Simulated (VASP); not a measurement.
# HoSi2O: single point with PBE

HoSi2O:

```
Ho Si O
1.0
     4.14552    0.00000    0.00000
     0.00000    4.14552    0.00000
     0.00000    0.00000    4.57966
Ho Si O
1 2 1
Direct
  0.00000 0.00000 0.50000
  0.50000 0.00000 0.00000
  0.00000 0.50000 0.00000
  0.00000 0.00000 0.00000
```

The cell was built from a structure type or drawn by symmetry, and may not be a known phase.

```yaml
Program: VASP 6.6.1
Task: single point
Functional: PBE
Potentials_or_basis: VASP PAW PBE potentials, release 64 (Ho_3, Si, O), 4f in core
Cutoff: 600 eV
k_mesh: 12 × 12 × 10
Occupations: gaussian, width 0.1 eV
Spin: no spin polarisation
Dipole_correction: no
Mended: yes
Further_INCAR_settings: ALGO = Normal; EDIFF = 1e-06; NBANDS = 20
```

The pressure is 0.2 GPa and the band gap on the k mesh is zero (an odd number of electrons rules out a gap without spin polarisation).

Stress tensor (GPa, compression positive):
```
0.03 0.00 0.00
0.00 0.03 0.00
0.00 0.00 0.53
```

Levels at points of the mesh, in eV from the Fermi level:
| k point | band 9 | band 10 | band 11 | band 12 | band 13 | band 14 | band 15 | band 16 |
| --- | --- | --- | --- | --- | --- | --- | --- | --- |
| (0.00, 0.00, 0.00) | -4.19 | 0.14 | 0.65 | 1.77 | 1.77 | 1.77 | 1.77 | 2.63 |
| (0.50, 0.00, 0.00) | -2.50 | -1.73 | -0.16 | 1.38 | 1.80 | 1.82 | 2.06 | 2.88 |
| (0.50, 0.50, 0.00) | -1.50 | -1.50 | -1.34 | -1.34 | 1.07 | 2.66 | 3.56 | 5.15 |
| (0.00, 0.00, 0.50) | -3.50 | -3.01 | -0.87 | 1.79 | 1.79 | 3.87 | 4.54 | 4.54 |
| (0.50, 0.00, 0.50) | -2.12 | -1.79 | -1.57 | 0.53 | 1.96 | 2.53 | 3.72 | 3.96 |
| (0.50, 0.50, 0.50) | -1.19 | -1.19 | -0.74 | -0.74 | 0.18 | 1.93 | 4.13 | 4.29 |

Wall time 2.6 min on 1 thread of AMD EPYC 9R45 96-Core Processor (Zen 5), with other jobs on the host, peak memory 0.44 GiB.

Caveat: spin-orbit coupling is left out, which moves the levels of the heavy elements; the 4f electrons are frozen in the core, so they carry no moment and show no levels; an odd number of electrons without spin polarisation forces a metal; a magnetic or distorted state may lie lower; the run has no spin polarisation. With open d or f shells a metallic result of PBE can be an artefact of self-interaction; +U or a hybrid may open a gap.
